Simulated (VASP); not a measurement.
Wanted: the native input for a VASP 6.6.1 run.

| Quantity | Value |
| --- | --- |
| Task | relaxation of cell and atoms |
| Functional | PBEsol |
| Potentials or basis | VASP PAW PBE potentials, release 64 (Sb) |
| Cutoff | 600 eV |
| k mesh | 8 × 8 × 8 |
| Occupations | fermi-dirac, width 0.05 eV |
| Spin | no spin polarisation |
| Target pressure | 20 GPa |
| Dipole correction | no |
| Further INCAR settings | ALGO = Normal; EDIFF = 1e-06; IBRION = 2; EDIFFG = -0.005; NSW = 80; ISIF = 3 |

The structure of Sb lies in POSCAR:

```
Sb
1.0
    2.1542000000      1.2437279499      3.7580000000
   -2.1542000000      1.2437279499      3.7580000000
    0.0000000000     -2.4874558998      3.7580000000
Sb
2
Direct
    0.7665100000      0.7665100000      0.7665100000
    0.2334900000      0.2334900000      0.2334900000
```

One way to write it, as run:

INCAR

```
ALGO = Normal ; EDIFF = 1E-6
EDIFFG = -0.005 ; ENCUT = 600
GGA = PS ; IBRION = 2
ISIF = 3 ; ISMEAR = -1
LASPH = True ; LCHARG = False
LREAL = False ; LWAVE = False
NELM = 100 ; NSW = 80
PREC = Accurate ; PSTRESS = 200.0
SIGMA = 0.05
```

KPOINTS

```
k-points
0
Gamma
  8 8 8
```

Potentials or basis: VASP PAW PBE potentials, release 64 (Sb).

The run is started by

```sh
$ cat potpaw_PBE.64/Sb/POTCAR > POTCAR
$ mpirun -np 1 vasp_std > vasp.out
```

It gave:

```yaml
Relaxed_volume: 23.53 Å³/atom
Relaxed_cell: a = 4.056 Å, b = 4.056 Å, c = 4.056 Å, α = 59.86°, β = 59.86°, γ = 59.86°
Space_group_after_relaxing_to_0.1_Å: Pm-3m (No. 221)
Energy_change_on_relaxing_the_run_minimises_the_enthalpy: +298.5 meV/atom
Ionic_steps: 16
Pressure_after_relaxing: 20.0 GPa
Band_gap_on_the_k_mesh: zero (bands 5 and 6 overlap by 1.34 eV)
```

Caveat: the cell is relaxed towards a set pressure, so the run minimises the enthalpy, not the energy; the volume moved by over 15 % at a fixed basis, so the end points are rough; the PAW data sets were made with another functional, which shifts forces and pressure a little; spin-orbit coupling is left out, which moves the levels of the heavy elements.

Run time: 3 min on 1 thread of AMD EPYC 9R45 96-Core Processor (Zen 5) (shared host), peak memory 0.2 GiB.
